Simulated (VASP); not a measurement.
# MgCd3S4 (P-43m) in VASP: relaxation of cell and atoms with PBE

Aim: the relaxation of cell and atoms of MgCd3S4 with PBE.

Program: VASP 6.6.1. These are calculated values, not measurements. Logs are shortened: lines on timing, memory, paths and dates and some standing lists are left out, and cuts for length are marked.

### 1 The cell of the first run

Symmetry: P-43m, No. 215, cubic system. Conventional cell: a = 5.682 Å, b = 5.682 Å, c = 5.682 Å, α = 90.00°, β = 90.00°, γ = 90.00°. Within 3.2 Å of Mg (site symmetry -43m) lie 4 S at 2.46 Å. Cd (site symmetry -42m) has 4 S at 2.46 Å within 3.2 Å. Within 3.2 Å of S (site symmetry 3m) lie 3 Cd at 2.46 Å and 1 Mg at 2.46 Å.

### 2 Relaxation of cell and atoms, PBE

File INCAR:

```
SYSTEM = MgCd3S4
PREC = Accurate ; ENCUT = 600
EDIFF = 1E-7 ; ISMEAR = 0
SIGMA = 0.1 ; LREAL = .False.
LASPH = .True. ; NELM = 120
ALGO = Normal ; ISIF = 3
LWAVE = .False. ; LCHARG = .False.
GGA = PE ; IBRION = 2
NSW = 90 ; EDIFFG = -0.04
GGA_COMPAT = .False. ; NELMIN = 4
```

File KPOINTS:

```
regular mesh
0
Gamma
  4 4 4
  0 0 0
```

File POSCAR:

```
MgCd3S4
1.0
    5.6818300000      0.0000000000      0.0000000000
    0.0000000000      5.6818300000      0.0000000000
    0.0000000000      0.0000000000      5.6818300000
Mg Cd S
1 3 4
Direct
    0.5000000000      0.5000000000      0.5000000000
    0.0000000000      0.0000000000      0.5000000000
    0.0000000000      0.5000000000      0.0000000000
    0.5000000000      0.0000000000      0.0000000000
    0.7500000000      0.7500000000      0.7500000000
    0.7500000000      0.2500000000      0.2500000000
    0.2500000000      0.7500000000      0.2500000000
    0.2500000000      0.2500000000      0.7500000000
```

Potentials or basis: VASP PAW PBE potentials, release 64 (Mg, Cd, S).

On the command line:

```
$ cat potpaw_PBE.64/Mg/POTCAR potpaw_PBE.64/Cd/POTCAR potpaw_PBE.64/S/POTCAR > POTCAR
$ mpirun -np 1 vasp_std > vasp.out
```

OUTCAR:

```text
SYSTEM = MgCd3S4
   PREC = Accurate
   ENCUT = 600
   EDIFF = 1E-7
   ISMEAR = 0
   LREAL = .False.
   LASPH = .True.
   NELM = 120
   ISIF = 3
   GGA = PE
   IBRION = 2
   NSW = 90
   EDIFFG = -0.04
   NELMIN = 4

 ion  position               nearest neighbor table
   1  0.500  0.500  0.500-   5 2.46   6 2.46   7 2.46   8 2.46
   2  0.000  0.000  0.500-   5 2.46   6 2.46   7 2.46   8 2.46
   3  0.000  0.500  0.000-   5 2.46   6 2.46   7 2.46   8 2.46
   4  0.500  0.000  0.000-   5 2.46   6 2.46   7 2.46   8 2.46
   5  0.750  0.750  0.750-   1 2.46   2 2.46   3 2.46   4 2.46
   6  0.750  0.250  0.250-   1 2.46   2 2.46   3 2.46   4 2.46
   7  0.250  0.750  0.250-   1 2.46   2 2.46   3 2.46   4 2.46
   8  0.250  0.250  0.750-   1 2.46   2 2.46   3 2.46   4 2.46

  LATTYP: Found a simple cubic cell.
 ALAT       =     5.6818300000

  Lattice vectors:

 A1 = (   5.6818300000,   0.0000000000,   0.0000000000)
 A2 = (   0.0000000000,   5.6818300000,   0.0000000000)
 A3 = (   0.0000000000,   0.0000000000,   5.6818300000)

Analysis of symmetry for initial positions (statically):
=====================================================================
 Subroutine PRICEL returns:
 Original cell was already a primitive cell.

 Routine SETGRP: Setting up the symmetry group for a
 simple cubic supercell.

 Subroutine GETGRP returns: Found 24 space group operations
 (whereof 24 operations were pure point group operations)
 out of a pool of 48 trial point group operations.

The static configuration has the point symmetry T_d .

Analysis of symmetry for dynamics (positions and initial velocities):
=====================================================================
 Subroutine PRICEL returns:
 Original cell was already a primitive cell.

 Routine SETGRP: Setting up the symmetry group for a
 simple cubic supercell.

 Subroutine GETGRP returns: Found 24 space group operations
 (whereof 24 operations were pure point group operations)
 out of a pool of 48 trial point group operations.

The dynamic configuration has the point symmetry T_d .

 Subroutine INISYM returns: Found 24 space group operations
 (whereof 24 operations are pure point group operations),
 and found     1 'primitive' translations

----------------------------------------------------------------------------------------

                                     Primitive cell

  volume of cell :     183.4276

  direct lattice vectors                    reciprocal lattice vectors
     5.681830000  0.000000000  0.000000000     0.175999634  0.000000000  0.000000000
     0.000000000  5.681830000  0.000000000     0.000000000  0.175999634  0.000000000
     0.000000000  0.000000000  5.681830000     0.000000000  0.000000000  0.175999634

  length of vectors
     5.681830000  5.681830000  5.681830000     0.175999634  0.175999634  0.175999634

  position of ions in fractional coordinates (direct lattice)
     0.500000000  0.500000000  0.500000000
     0.000000000  0.000000000  0.500000000
     0.000000000  0.500000000  0.000000000
     0.500000000  0.000000000  0.000000000
     0.750000000  0.750000000  0.750000000
     0.750000000  0.250000000  0.250000000
     0.250000000  0.750000000  0.250000000
     0.250000000  0.250000000  0.750000000

  ion indices of the primitive-cell ions
   primitive index   ion index
                 1           1
                 2           2
                 3           3
                 4           4
                 5           5
                 6           6
                 7           7
                 8           8

----------------------------------------------------------------------------------------

 KPOINTS: regular mesh

Automatic generation of k-mesh.
 Grid dimensions read from file:
 generate k-points for:    4    4    4

 Generating k-lattice:

  Cartesian coordinates                     Fractional coordinates (reciprocal lattice)
     0.043999908  0.000000000  0.000000000     0.250000000  0.000000000  0.000000000
     0.000000000  0.043999908  0.000000000     0.000000000  0.250000000  0.000000000
     0.000000000  0.000000000  0.043999908     0.000000000  0.000000000  0.250000000

  Length of vectors
     0.043999908  0.043999908  0.043999908

  Shift w.r.t. Gamma in fractional coordinates (k-lattice)
     0.000000000  0.000000000  0.000000000

 Subroutine IBZKPT returns following result:
 ===========================================

 Found     10 irreducible k-points:

 Following reciprocal coordinates:
            Coordinates               Weight
  0.000000  0.000000  0.000000      1.000000
  0.250000  0.000000  0.000000      6.000000
  0.500000  0.000000  0.000000      3.000000
  0.250000  0.250000  0.000000     12.000000
  0.500000  0.250000  0.000000     12.000000
  0.500000  0.500000  0.000000      3.000000
  0.250000  0.250000  0.250000      8.000000
  0.500000  0.250000  0.250000     12.000000
  0.500000  0.500000  0.250000      6.000000
  0.500000  0.500000  0.500000      1.000000
   k-points           NKPTS =     10   k-points in BZ     NKDIM =     10   number of bands    NBANDS=     37
   number of dos      NEDOS =    301   number of ions     NIONS =      8
   total plane-waves  NPLWV = 110592
   dimension x,y,z NGX =    48 NGY =   48 NGZ =   48
   dimension x,y,z NGXF=    96 NGYF=   96 NGZF=   96
   ions per type =               1   3   4
   NGX,Y,Z   is equivalent  to a cutoff of  14.04, 14.04, 14.04 a.u.
   NGXF,Y,Z  is equivalent  to a cutoff of  28.09, 28.09, 28.09 a.u.
 SYSTEM =  MgCd3S4
   PREC   = accura    normal or accurate (medium, high low for compatibility)
   ISTART =      0    job   : 0-new  1-cont  2-samecut
   ICHARG =      2    charge: 1-file 2-atom 10-const
   ISPIN  =      1    spin polarized calculation?
   LNONCOLLINEAR =      F non collinear calculations
   LSORBIT =      F    spin-orbit coupling
   LASPH  =      T    aspherical Exc in radial PAW
   ENCUT  =  600.0 eV  44.10 Ry    6.64 a.u.  11.35 11.35 11.35*2*pi/ulx,y,z
   NELM   =    120;   NELMIN=  4; NELMDL= -5     # of ELM steps
   EDIFF  = 0.1E-06   stopping-criterion for ELM
   LREAL  =      F    real-space projection
   EDIFFG = -.4E-01   stopping-criterion for IOM
   NSW    =     90    number of steps for IOM
   IBRION =      2    ionic relax: 0-MD 1-quasi-New 2-CG
   NFREE  =      1    steps in history (QN), initial steepest desc. (CG)
   ISIF   =      3    stress and relaxation
   ISYM   =      2    0-nonsym 1-usesym 2-fastsym
   POTIM  = 0.5000    time-step for ionic-motion
   TEBEG  =    0.0;   TEEND  =   0.0 temperature during run
   PSTRESS=    0.0 pullay stress
   NELECT =      62.0000    total number of electrons
   NUPDOWN=      -1.0000    fix difference up-down
   EMIN   =  10.00;   EMAX   =-10.00  energy-range for DOS
   EFERMI =   0.00;   METHOD = LEGACY
   ISMEAR =     0;   SIGMA  =   0.10  broadening in eV -4-tet -1-fermi 0-gaus
   EFERMI_NEDOS =   21; number of points for ismear=-14 and -15
   IALGO  =     38    algorithm
   IMIX   =      4    mixing-type and parameters
     AMIX     =   0.40;   BMIX     =  1.00
     AMIX_MAG =   1.60;   BMIX_MAG =  1.00
  volume/ion in A,a.u.               =      22.93       154.73
  Fermi-wavevector in a.u.,A,eV,Ry     =   1.140382  2.155010 17.693995  1.300472
  Thomas-Fermi vector in A             =   2.277084
   LORBIT       =      0    0 simple, 1 ext, 2 COOP (PROOUT), +10 PAW based schemes
   GGA     = PE    functional components
   LHFCALC =     F    Hartree Fock is set to
   AEXX    =    0.0000 exact exchange contribution
   IVDW    =     0    specifies the selected vdW correction
   LEPSILON=     F    determine dielectric tensor
   LRPA    =     F    only Hartree local field effects (RPA)
 conjugate gradient relaxation of ions
 non-spin polarized calculation
 Gauss-broadening in eV      SIGMA  =   0.10
  energy-cutoff  :      600.00
  volume of cell :      183.43
 maximum number of plane-waves:      6152
 NGX is ok and might be reduce to    48

--------------------------------------- Ionic step        1  -------------------------------------------

 number of electron      62.0000005 magnetization

 Free energy of the ion-electron system (eV)
  ---------------------------------------------------
  ext. energy  EPLUGINS =         0.00000000
  ---------------------------------------------------
  free energy    TOTEN  =       -26.40595262 eV

  energy without entropy =      -26.40595262  energy(sigma->0) =      -26.40595262

------------------------ aborting loop because EDIFF is reached ----------------------------------------

  FORCE on cell =-STRESS in cart. coord.  units (eV):
  Direction    XX          YY          ZZ          XY          YZ          ZX
  --------------------------------------------------------------------------------------
  -------------------------------------------------------------------------------------
  Total        8.1688547      8.1688547      8.1688547      0.0000000      0.0000000     -0.0000000
  in kB       71.3521471     71.3521471     71.3521471      0.0000000      0.0000000     -0.0000000
  external PRESSURE =      71.3521471 kB  Pullay stress =       0.0000000 kB
[... 153 lines left out ...]
  energy  without entropy=      -26.8860333415  energy(sigma->0) =      -26.88603334

--------------------------------------- Ionic step        5  -------------------------------------------

 number of electron      61.9999993 magnetization

 Free energy of the ion-electron system (eV)
  ---------------------------------------------------
  ext. energy  EPLUGINS =         0.00000000
  ---------------------------------------------------
  free energy    TOTEN  =       -26.89668156 eV

  energy without entropy =      -26.89668156  energy(sigma->0) =      -26.89668156

 E-fermi :   1.3696     XC(G=0):  -8.7938

 val. band max:        0.9111234675   @ k =   0.0000   0.0000   0.0000
 cond. band min:       2.4837884556   @ k =   0.0000   0.0000   0.0000
 fundamental gap:      1.5726649880
 Fermi energy:         1.3696406773

 k-point     1 :       0.0000    0.0000    0.0000
  band No.  band energies     occupation
      1     -10.9506      2.00000
      2     -10.3693      2.00000
      3     -10.3693      2.00000
      4     -10.3693      2.00000
      5      -6.3903      2.00000
      6      -6.3903      2.00000
[... 424 lines left out ...]
  FREE ENERGIE OF THE ION-ELECTRON SYSTEM (eV)
  ---------------------------------------------------
  free  energy   TOTEN  =       -26.8966815626 eV

  energy  without entropy=      -26.8966815626  energy(sigma->0) =      -26.89668156

 reached required accuracy - stopping structural energy minimisation
```

It took 7.9 min on 1 thread of Oxide Virtual Turin-like, shared host; peak memory 0.34 GiB.

What came out:

```yaml
Free_energy: -26.8967 eV
Relaxed_volume: 25.28 Å³/atom
Relaxed_cell: a = 5.870 Å, b = 5.870 Å, c = 5.870 Å, α = 90.00°, β = 90.00°, γ = 90.00°
Space_group_after_relaxing_to_0.1_Å: P-43m (No. 215)
Energy_gained_by_relaxing: 61.3 meV/atom
Ionic_steps: 5
Pressure_after_relaxing: 0.1 GPa
Band_gap_on_the_k_mesh: 1.57 eV
```

The path:
```tsv
step	energy change (eV)	largest force (eV/Å)	pressure (GPa)	volume (Å³)
1	0.0000	0.7978	7.14	183.43
2	-0.4135	0.2123	-2.11	211.89
3	-0.4620	0.3339	-0.26	204.10
4	-0.4801	0.2090	-0.14	203.40
5	-0.4907	0.0092	0.10	202.25
```

Final structure:
```cif
data_structure
_symmetry_space_group_name_H-M 'P 1'
_symmetry_Int_Tables_number 1
_cell_length_a 5.8699
_cell_length_b 5.8699
_cell_length_c 5.8699
_cell_angle_alpha 90.000
_cell_angle_beta 90.000
_cell_angle_gamma 90.000
_cell_volume 202.25
loop_
_atom_site_label
_atom_site_type_symbol
_atom_site_fract_x
_atom_site_fract_y
_atom_site_fract_z
_atom_site_occupancy
Mg1 Mg 0.50000 0.50000 0.50000 1
Cd1 Cd 0.00000 0.00000 0.50000 1
Cd2 Cd 0.00000 0.50000 0.00000 1
Cd3 Cd 0.50000 0.00000 0.00000 1
S1 S 0.74298 0.74298 0.74298 1
S2 S 0.74298 0.25702 0.25702 1
S3 S 0.25702 0.74298 0.25702 1
S4 S 0.25702 0.25702 0.74298 1
```
